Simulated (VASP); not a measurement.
# Ge in VASP: single point with PBE+D3(BJ)

Aim: the single point of Ge with PBE+D3(BJ).

Program: VASP 6.6.1. These are calculated values, not measurements. Logs are shortened: lines on timing, memory, paths and dates and some standing lists are left out, and cuts for length are marked.

### 1 The cell of the first run

The cell holds a slab with vacuum, 2 atoms: a = 4.021 Å, b = 4.021 Å, c = 24.080 Å, α = 90.00°, β = 90.00°, γ = 120.00°.

### 2 Single point, PBE+D3(BJ)

INCAR reads:

```
SYSTEM = Ge
PREC = Accurate ; ENCUT = 410
EDIFF = 1E-6 ; ISMEAR = 0
SIGMA = 0.04 ; LREAL = .False.
LASPH = .True. ; NELM = 120
ALGO = Normal ; ISIF = 2
LWAVE = .False. ; LCHARG = .False.
LDIPOL = .True. ; IDIPOL = 3
DIPOL = 0.5 0.5 0.672 ; GGA = PE
IVDW = 12 ; NBANDS = 21
GGA_COMPAT = .False. ; NELMDL = -8
```

KPOINTS reads:

```
regular mesh
0
Gamma
  12 12 1
  0 0 0
```

POSCAR reads:

```
Ge
1.0
    4.0211921292      0.0000000000      0.0000000000
   -2.0105960646      3.4824545374      0.0000000000
    0.0000000000      0.0000000000     24.0800000000
Ge
2
Direct
    0.3333333333      0.6666666667      0.6581425199
    0.6666666667      0.3333333333      0.6868209329
```

Potentials or basis: VASP PAW PBE potentials, release 64 (Ge_d).

Run with:

```
> cat potpaw_PBE.64/Ge_d/POTCAR > POTCAR
> mpirun -np 1 vasp_std > vasp.out
```

OUTCAR:

```text
SYSTEM = Ge
   PREC = Accurate
   ENCUT = 410
   EDIFF = 1E-6
   ISMEAR = 0
   LREAL = .False.
   LASPH = .True.
   NELM = 120
   ISIF = 2
   GGA = PE
   IVDW = 12
   NELMDL = -8
 IVDW          = 12

 ion  position               nearest neighbor table
   1  0.333  0.667  0.658-   2 2.42   2 2.42   2 2.42
   2  0.667  0.333  0.687-   1 2.42   1 2.42   1 2.42

  LATTYP: Found a hexagonal cell.
 ALAT       =     4.0211921292
 C/A-ratio  =     5.9882739313

  Lattice vectors:

 A1 = (   4.0211921292,   0.0000000000,   0.0000000000)
 A2 = (  -2.0105960646,   3.4824545374,   0.0000000000)
 A3 = (   0.0000000000,   0.0000000000,  24.0800000000)

Analysis of symmetry for initial positions (statically):
=====================================================================
 Subroutine PRICEL returns:
 Original cell was already a primitive cell.

 Routine SETGRP: Setting up the symmetry group for a
 hexagonal supercell.

 Subroutine GETGRP returns: Found 12 space group operations
 (whereof  6 operations were pure point group operations)
 out of a pool of 24 trial point group operations.

The static configuration has the point symmetry C_3v.
 The point group associated with its full space group is D_3d.

Analysis of symmetry for dynamics (positions and initial velocities):
=====================================================================
 Subroutine PRICEL returns:
 Original cell was already a primitive cell.

 Routine SETGRP: Setting up the symmetry group for a
 hexagonal supercell.

 Subroutine GETGRP returns: Found 12 space group operations
 (whereof  6 operations were pure point group operations)
 out of a pool of 24 trial point group operations.

The dynamic configuration has the point symmetry C_3v.
 The point group associated with its full space group is D_3d.

 Subroutine INISYM returns: Found 12 space group operations
 (whereof  6 operations are pure point group operations),
 and found     1 'primitive' translations

----------------------------------------------------------------------------------------

                                     Primitive cell

  volume of cell :     337.2071

  direct lattice vectors                    reciprocal lattice vectors
     4.021192129  0.000000000  0.000000000     0.248682472  0.143576892  0.000000000
    -2.010596065  3.482454537  0.000000000     0.000000000  0.287153785  0.000000000
     0.000000000  0.000000000 24.080000000     0.000000000  0.000000000  0.041528239

  length of vectors
     4.021192129  4.021192129 24.080000000     0.287153785  0.287153785  0.041528239

  position of ions in fractional coordinates (direct lattice)
     0.333333333  0.666666667  0.658142520
     0.666666667  0.333333333  0.686820933

  ion indices of the primitive-cell ions
   primitive index   ion index
                 1           1
                 2           2

----------------------------------------------------------------------------------------

 KPOINTS: regular mesh

Automatic generation of k-mesh.
 Grid dimensions read from file:
 generate k-points for:   12   12    1

 Generating k-lattice:

  Cartesian coordinates                     Fractional coordinates (reciprocal lattice)
     0.020723539  0.011964741  0.000000000     0.083333333  0.000000000  0.000000000
     0.000000000  0.023929482  0.000000000     0.000000000  0.083333333  0.000000000
     0.000000000  0.000000000  0.041528239     0.000000000  0.000000000  1.000000000

  Length of vectors
     0.023929482  0.023929482  0.041528239

  Shift w.r.t. Gamma in fractional coordinates (k-lattice)
     0.000000000  0.000000000  0.000000000

 Subroutine IBZKPT returns following result:
 ===========================================

 Found     19 irreducible k-points:

 Following reciprocal coordinates:
            Coordinates               Weight
  0.000000  0.000000  0.000000      1.000000
  0.083333 -0.000000  0.000000      6.000000
  0.166667 -0.000000  0.000000      6.000000
  0.250000 -0.000000  0.000000      6.000000
  0.333333 -0.000000  0.000000      6.000000
  0.416667 -0.000000  0.000000      6.000000
[... 11 lines left out ...]
  0.333333  0.250000  0.000000     12.000000
  0.333333  0.333333  0.000000      2.000000
   k-points           NKPTS =     19   k-points in BZ     NKDIM =     19   number of bands    NBANDS=     21
   number of dos      NEDOS =    301   number of ions     NIONS =      2
   total plane-waves  NPLWV = 125440
   dimension x,y,z NGX =    28 NGY =   28 NGZ =  160
   dimension x,y,z NGXF=    56 NGYF=   56 NGZF=  320
   ions per type =               2
   NGX,Y,Z   is equivalent  to a cutoff of  11.58, 11.58, 11.05 a.u.
   NGXF,Y,Z  is equivalent  to a cutoff of  23.15, 23.15, 22.09 a.u.
 SYSTEM =  Ge
   PREC   = accura    normal or accurate (medium, high low for compatibility)
   ISTART =      0    job   : 0-new  1-cont  2-samecut
   ICHARG =      2    charge: 1-file 2-atom 10-const
   ISPIN  =      1    spin polarized calculation?
   LNONCOLLINEAR =      F non collinear calculations
   LSORBIT =      F    spin-orbit coupling
   LASPH  =      T    aspherical Exc in radial PAW
   ENCUT  =  410.0 eV  30.13 Ry    5.49 a.u.   6.64  6.64 39.76*2*pi/ulx,y,z
   NELM   =    120;   NELMIN=  2; NELMDL= -8     # of ELM steps
   EDIFF  = 0.1E-05   stopping-criterion for ELM
   LREAL  =      F    real-space projection
   EDIFFG = 0.1E-04   stopping-criterion for IOM
   NSW    =      0    number of steps for IOM
   IBRION =     -1    ionic relax: 0-MD 1-quasi-New 2-CG
   NFREE  =      0    steps in history (QN), initial steepest desc. (CG)
   ISIF   =      2    stress and relaxation
   ISYM   =      2    0-nonsym 1-usesym 2-fastsym
   POTIM  = 0.5000    time-step for ionic-motion
   TEBEG  =    0.0;   TEEND  =   0.0 temperature during run
   PSTRESS=    0.0 pullay stress
   NELECT =      28.0000    total number of electrons
   NUPDOWN=      -1.0000    fix difference up-down
   EMIN   =  10.00;   EMAX   =-10.00  energy-range for DOS
   EFERMI =   0.00;   METHOD = LEGACY
   ISMEAR =     0;   SIGMA  =   0.04  broadening in eV -4-tet -1-fermi 0-gaus
   EFERMI_NEDOS =   21; number of points for ismear=-14 and -15
   IALGO  =     38    algorithm
   IMIX   =      4    mixing-type and parameters
     AMIX     =   0.40;   BMIX     =  1.00
     AMIX_MAG =   1.60;   BMIX_MAG =  1.00
  volume/ion in A,a.u.               =     168.60      1137.79
  Fermi-wavevector in a.u.,A,eV,Ry     =   0.714214  1.349669  6.940361  0.510102
  Thomas-Fermi vector in A             =   1.802056
   LORBIT       =      0    0 simple, 1 ext, 2 COOP (PROOUT), +10 PAW based schemes
   GGA     = PE    functional components
   LHFCALC =     F    Hartree Fock is set to
   AEXX    =    0.0000 exact exchange contribution
   IVDW    =    12    specifies the selected vdW correction
   LEPSILON=     F    determine dielectric tensor
   LRPA    =     F    only Hartree local field effects (RPA)
 non-spin polarized calculation
 Gauss-broadening in eV      SIGMA  =   0.04
  energy-cutoff  :      410.00
  volume of cell :      337.21
 maximum number of plane-waves:      6433
 NGX is ok and might be reduce to    28

 dipolmoment           0.000000      0.000000      0.000000 electrons x Angstroem

 number of electron      27.9999994 magnetization

 dipolmoment           0.000000      0.000000     -0.000000 electrons x Angstroem

 Free energy of the ion-electron system (eV)
  ---------------------------------------------------
  ext. energy  EPLUGINS =         0.00000000
  ---------------------------------------------------
  free energy    TOTEN  =        -8.07533239 eV

  energy without entropy =       -8.07470551  energy(sigma->0) =       -8.07501895

 E-fermi :  -3.2387     XC(G=0):  -1.9116

 val. band max:       -3.2387356294   @ k =   0.3333   0.3333   0.0000
 cond. band min:      -3.2387341889   @ k =   0.3333   0.3333   0.0000
 fundamental gap:      0.0000014405
 Fermi energy:        -3.2387349092

 k-point     1 :       0.0000    0.0000    0.0000
  band No.  band energies     occupation
      1     -27.7301      2.00000
      2     -27.7301      2.00000
      3     -27.6792      2.00000
      4     -27.6792      2.00000
      5     -27.6762      2.00000
      6     -27.6103      2.00000
[... 13 lines left out ...]
     20       1.2266      0.00000
     21       1.7486      0.00000

 k-point     2 :       0.0833   -0.0000    0.0000
  band No.  band energies     occupation
      1     -27.7340      2.00000
      2     -27.7329      2.00000
      3     -27.6877      2.00000
      4     -27.6752      2.00000
      5     -27.6652      2.00000
      6     -27.6059      2.00000
[... 13 lines left out ...]
     20       1.3066      0.00000
     21       1.8011      0.00000

 k-point     3 :       0.1667   -0.0000    0.0000
  band No.  band energies     occupation
      1     -27.7415      2.00000
      2     -27.7385      2.00000
      3     -27.6969      2.00000
      4     -27.6661      2.00000
      5     -27.6524      2.00000
      6     -27.5933      2.00000
[... 13 lines left out ...]
     20       1.7187      0.00000
     21       1.9481      0.00000
[... 337 lines left out ...]
 k-point    18 :       0.3333    0.2500    0.0000
  band No.  band energies     occupation
      1     -27.7697      2.00000
      2     -27.7380      2.00000
      3     -27.7326      2.00000
      4     -27.6388      2.00000
      5     -27.5911      2.00000
      6     -27.5700      2.00000
[... 13 lines left out ...]
     20       3.8752      0.00000
     21       4.2178      0.00000

 k-point    19 :       0.3333    0.3333    0.0000
  band No.  band energies     occupation
      1     -27.7725      2.00000
      2     -27.7355      2.00000
      3     -27.7355      2.00000
      4     -27.6363      2.00000
      5     -27.5730      2.00000
      6     -27.5726      2.00000
[... 13 lines left out ...]
     20       3.6506      0.00000
     21       3.8526      0.00000

------------------------ aborting loop because EDIFF is reached ----------------------------------------

 vacuum level on the upper side and lower side of the slab       (xc-potential included)        -0.008        -0.008

 Edisp (eV)   -0.30864

 E8    (eV) :    -0.1477

  FORCE on cell =-STRESS in cart. coord.  units (eV):
  Direction    XX          YY          ZZ          XY          YZ          ZX
  --------------------------------------------------------------------------------------
  -------------------------------------------------------------------------------------
  Total      -0.13347    -0.13347    -0.12544     0.00000     0.00000    -0.00000
  in kB      -0.63416    -0.63416    -0.59598     0.00000     0.00000    -0.00000
  external pressure =       -0.62 kB  Pullay stress =        0.00 kB

 VOLUME and BASIS-vectors are now :
 -----------------------------------------------------------------------------
  energy-cutoff  :      410.00
  volume of cell :      337.21
      direct lattice vectors                 reciprocal lattice vectors
     4.021192129  0.000000000  0.000000000     0.248682472  0.143576892  0.000000000
    -2.010596065  3.482454537  0.000000000     0.000000000  0.287153785  0.000000000
     0.000000000  0.000000000 24.080000000     0.000000000  0.000000000  0.041528239

 POSITION                                       TOTAL-FORCE (eV/Angst)
 -----------------------------------------------------------------------------------
     -0.00000      2.32164     15.84807        -0.000000      0.000000      0.019441
      2.01060      1.16082     16.53865         0.000000      0.000000     -0.019441
 -----------------------------------------------------------------------------------
    total drift:                               -0.000001      0.000001     -0.000768

  FREE ENERGIE OF THE ION-ELECTRON SYSTEM (eV)
  ---------------------------------------------------
  free  energy   TOTEN  =        -8.3839710895 eV

  energy  without entropy=       -8.3833442122  energy(sigma->0) =       -8.38365765

 vacuum level on the upper side and lower side of the slab         1.220         1.220
```

It took 4 min on 1 thread of Intel Xeon 8481C, shared host; peak memory 0.38 GiB.

What came out:

* Free energy: -8.3840 eV
* Largest force: 0.019 eV/Å
* Band gap on the k mesh: zero (filled and empty bands touch)
* Dispersion energy per atom: -0.154 eV

Forces in eV/Å, atoms in the order of the input:
```
Ge   0.000  0.000  0.019
Ge   0.000  0.000 -0.019
```
